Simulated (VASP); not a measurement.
Write the native input for VASP 6.6.1 that does the following.

| Item | Value |
| --- | --- |
| Task | relaxation of the atoms |
| Functional | PBEsol |
| Potentials or basis | VASP PAW PBE potentials, release 64 (Si, O) |
| Cutoff | 520 eV |
| k mesh | 1 × 1 × 1, shifted |
| Occupations | fermi-dirac, width 0.05 eV |
| Spin | no spin polarisation |
| Dipole correction | no |
| Further INCAR settings | LREAL = Auto; ALGO = Normal; EDIFF = 1e-07; ISYM = -1; IBRION = 2; EDIFFG = -0.03; NSW = 100 |

The structure of SiO2 (a cell with a defect) lies in POSCAR:

```
SiO2
1.0
    8.3886930000      0.0000000000      0.0000000000
    0.0000000000      8.3886930000      0.0000000000
    0.0000000000      0.0000000000      8.0356430000
Si O
24 48
Direct
    0.9942220000      0.0036200000      0.9992390000
    0.9963190000      0.0028350000      0.3326410000
    0.0017650000      0.9974160000      0.6693300000
    0.9960700000      0.4967910000      0.0013690000
    0.9949210000      0.5001370000      0.3337370000
    0.9984340000      0.5016100000      0.6694230000
    0.4994820000      0.0012760000      0.0016260000
    0.4988680000      0.9986190000      0.3348990000
    0.5011520000      0.9991280000      0.6663760000
    0.4980880000      0.4960280000      0.9982530000
    0.4989510000      0.4996480000      0.6654430000
    0.2553440000      0.2514880000      0.1662550000
    0.2464720000      0.2465800000      0.4985740000
    0.2529180000      0.2545960000      0.8292560000
    0.2458190000      0.7496750000      0.1705820000
    0.2500730000      0.7485400000      0.4999640000
    0.2533490000      0.7480320000      0.8335060000
    0.7466610000      0.2525600000      0.1695640000
    0.7487180000      0.2530640000      0.5025980000
    0.7454320000      0.2516500000      0.8323810000
    0.7492620000      0.7470260000      0.1604020000
    0.7537050000      0.7447800000      0.4985140000
    0.7475100000      0.7525920000      0.8342360000
    0.5995280000      0.4001900000      0.5013830000
    0.5011490000      0.5003430000      0.3298930000
    0.1547660000      0.1531000000      0.0006230000
    0.1531270000      0.1562210000      0.3329010000
    0.1511060000      0.1494230000      0.6666850000
    0.1494920000      0.6521460000      0.9988150000
    0.1517840000      0.6494090000      0.3369030000
    0.1570430000      0.6512920000      0.6679330000
    0.6512080000      0.1483410000      0.9919540000
    0.6571360000      0.1503410000      0.3312010000
    0.6550380000      0.1583820000      0.6642490000
    0.6512890000      0.6497930000      0.9995620000
    0.6530400000      0.6511270000      0.3344530000
    0.6542970000      0.6536930000      0.6636210000
    0.3447530000      0.3493190000      0.9991810000
    0.3464650000      0.3482810000      0.3364790000
    0.3477940000      0.3454470000      0.6656210000
    0.3489770000      0.8478150000      0.9976710000
    0.3461670000      0.8490390000      0.3352400000
    0.3469790000      0.8417880000      0.6654010000
    0.8451680000      0.3483300000      0.9983390000
    0.8465550000      0.3475990000      0.3353660000
    0.8489060000      0.3457640000      0.6651270000
    0.8488770000      0.8513630000      0.0007710000
    0.8501330000      0.8463770000      0.3348710000
    0.8484650000      0.8470070000      0.6649750000
    0.0971730000      0.4041110000      0.1670210000
    0.0973390000      0.4043860000      0.5010720000
    0.0968350000      0.4012390000      0.8306700000
    0.0957070000      0.9018860000      0.1661500000
    0.0984040000      0.9073100000      0.5041140000
    0.0984400000      0.9089430000      0.8332960000
    0.5998340000      0.4019700000      0.1688020000
    0.5949600000      0.4045290000      0.8359660000
    0.5966050000      0.9029300000      0.1625020000
    0.5961000000      0.8992270000      0.4980880000
    0.5955130000      0.9023250000      0.8349810000
    0.4013870000      0.0945060000      0.1650950000
    0.4004910000      0.0946060000      0.5002500000
    0.4015280000      0.0963640000      0.8326110000
    0.3970520000      0.5956550000      0.1666200000
    0.4015060000      0.5925280000      0.4996470000
    0.4038680000      0.5947500000      0.8279610000
    0.8981230000      0.0981260000      0.1655430000
    0.9011080000      0.0942990000      0.5056380000
    0.9019940000      0.0987370000      0.8280340000
    0.9060760000      0.5955280000      0.1678000000
    0.9020860000      0.5975050000      0.4974720000
    0.9055520000      0.5978470000      0.8336260000
```

These files were run (other wordings do the same):

INCAR

```
SYSTEM = SiO2
PREC = Accurate
ENCUT = 520
EDIFF = 1E-7
ISMEAR = -1
SIGMA = 0.05
LREAL = Auto
LASPH = .TRUE.
NELM = 120
ALGO = Normal
ISIF = 2
LWAVE = .FALSE.
LCHARG = .FALSE.
GGA = PS
IBRION = 2
NSW = 100
EDIFFG = -0.03
ISYM = -1
GGA_COMPAT = .FALSE.
NELMIN = 4
KPAR = 1
```

KPOINTS

```
explicit points
1
Reciprocal
  0.25000000   0.25000000   0.25000000 1
```

Potentials or basis: VASP PAW PBE potentials, release 64 (Si, O).

Launch:

```console
$ cat potpaw_PBE.64/Si/POTCAR potpaw_PBE.64/O/POTCAR > POTCAR
$ mpirun -np 4 vasp_std > vasp.out
```

Results of the run:

The pressure after relaxing is 6.1 GPa, the largest force after relaxing is 0.028 eV/Å and the band gap on the k mesh is 3.05 eV.

Caveat: the PAW data sets were made with another functional, which shifts forces and pressure a little.

Wall time 91 min on 4 MPI ranks on AMD EPYC 7R43 64-Core Processor (Zen 3), with other jobs on the host, peak memory 0.22 GiB a rank.
